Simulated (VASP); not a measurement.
Wanted: the native input for a VASP 6.6.1 run.

```
Task                   : single point
Functional             : PBE
Dispersion             : D3(BJ)
Potentials or basis    : VASP PAW PBE potentials, release 64 (In_d, Sb, Cl, H)
Cutoff                 : 400 eV
k mesh                 : 6 × 6 × 1
Occupations            : gaussian, width 0.05 eV
Spin                   : no spin polarisation
Dipole correction      : yes
Further INCAR settings : ALGO = Normal; EDIFF = 1e-06; NBANDS = 21; NELMDL = -8
```

The structure of InSbHCl lies in POSCAR:

```
InSbHCl
1.0
    4.6453219063      0.0000000000      0.0000000000
   -2.3226609532      4.0229667796      0.0000000000
    0.0000000000      0.0000000000     18.7745581424
In Sb Cl H
1 1 1 1
Direct
    0.3333333333      0.6666666667      0.2543100139
    0.6666666667      0.3333333333      0.2130542817
   -0.0801647186      0.0801647186      0.4141007252
    0.0801647186     -0.0801647186      0.4141007252
```

The input as run:

INCAR

```
SYSTEM = InSbHCl
PREC = Accurate
ENCUT = 400
EDIFF = 1E-6
ISMEAR = 0
SIGMA = 0.05
LREAL = .False.
LASPH = .True.
NELM = 120
ALGO = Normal
ISIF = 2
LWAVE = .False.
LCHARG = .True.
LDIPOL = .True.
IDIPOL = 3
DIPOL = 0.5 0.5 0.324
GGA = PE
IVDW = 12
LELF = .True.
LVHAR = .True.
LVACPOTAV = .True.
NBANDS = 21
GGA_COMPAT = .False.
NELMDL = -8
```

KPOINTS

```
regular mesh
0
Gamma
  6 6 1
  0 0 0
```

Potentials or basis: VASP PAW PBE potentials, release 64 (In_d, Sb, Cl, H).

The run is started by

```console
$ cat potpaw_PBE.64/In_d/POTCAR potpaw_PBE.64/Sb/POTCAR potpaw_PBE.64/Cl/POTCAR potpaw_PBE.64/H/POTCAR > POTCAR
$ mpirun -np 1 vasp_std > vasp.out
```

It gave:

```yaml
Largest_force: 0.080 eV/Å
Band_gap_on_the_k_mesh: 0.73 eV
Dispersion_energy_per_atom: -0.114 eV
```

Caveat: semilocal functionals underestimate gaps, and a narrow one can read as zero; spin-orbit coupling is left out, which moves the levels of the heavy elements.

It took 2.6 min on 1 thread of Intel Xeon 8481C, on a shared host, peak memory 0.37 GiB.
